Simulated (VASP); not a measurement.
Wanted: the native input for a VASP 6.6.1 run.

* Task: relaxation of cell and atoms
* Functional: PBE
* Potentials or basis: VASP PAW PBE potentials, release 64 (Al, Ni)
* Cutoff: 600 eV
* k mesh: 8 × 4 × 4
* Occupations: gaussian, width 0.2 eV
* Spin: no spin polarisation
* Dipole correction: no
* Further INCAR settings: ALGO = Fast; EDIFF = 1e-06; IBRION = 2; EDIFFG = -0.025; NSW = 80; ISIF = 3

The structure of Al2Ni lies in POSCAR:

```
Al2Ni
1.0
    2.8284915524     -0.0468869133      0.0217220894
   -0.0812105160      4.8677998741      0.0487892815
    0.0471374777      0.0611263605      6.2009999268
Al Ni
4 2
Direct
    1.0017763087      0.3420137262      0.6965285161
    0.5266751987      0.8256355087      0.6841326751
    0.4999364327      0.1697831598      0.3024088763
    0.9606058842      0.6677772289      0.3322164693
    1.0120172055      0.0016320467     -0.0009734634
    0.4989889701      0.4931583298     -0.0143130734
```

The input as run:

INCAR

```
PREC     = Accurate       # precision mode
ENCUT    = 600            # plane-wave cutoff, eV
EDIFF    = 1E-6           # SCF threshold, eV
ISMEAR   = 0              # smearing method
SIGMA    = 0.2            # smearing width, eV
LREAL    = False          # projectors in reciprocal space
LASPH    = True           # aspherical terms in the spheres
NELM     = 80             # most SCF steps
ALGO     = Fast           # electronic algorithm
ISIF     = 3              # what is computed and relaxed
LWAVE    = False          # write WAVECAR
LCHARG   = False          # write CHGCAR
GGA      = PE             # functional
IBRION   = 2              # ionic algorithm
NSW      = 80             # ionic steps
EDIFFG   = -0.025         # ionic threshold
```

KPOINTS

```
regular mesh
0
Gamma
  8 4 4
```

Potentials or basis: VASP PAW PBE potentials, release 64 (Al, Ni).

Run with:

```bash
$ cat potpaw_PBE.64/Al/POTCAR potpaw_PBE.64/Ni/POTCAR > POTCAR
$ mpirun -np 1 vasp_std > vasp.out
```

It gave:

```json
{
  "Relaxed volume": "13.93 Å³/atom",
  "Relaxed cell": "a = 2.757 Å, b = 4.973 Å, c = 6.096 Å, α = 90.20°, β = 89.95°, γ = 89.91°",
  "Space group after relaxing (to 0.1 Å)": "C2/m (No. 12)",
  "Energy gained by relaxing": "52.7 meV/atom",
  "Ionic steps": "25",
  "Pressure after relaxing": "0.2 GPa",
  "Largest force after relaxing": "0.023 eV/Å",
  "Band gap on the k mesh": "zero (bands 16 and 17 overlap by 1.21 eV)"
}
```

Run time: 23 min on 1 thread of Intel(R) Xeon(R) Platinum 8488C (Sapphire Rapids) (shared host), peak memory 0.31 GiB.
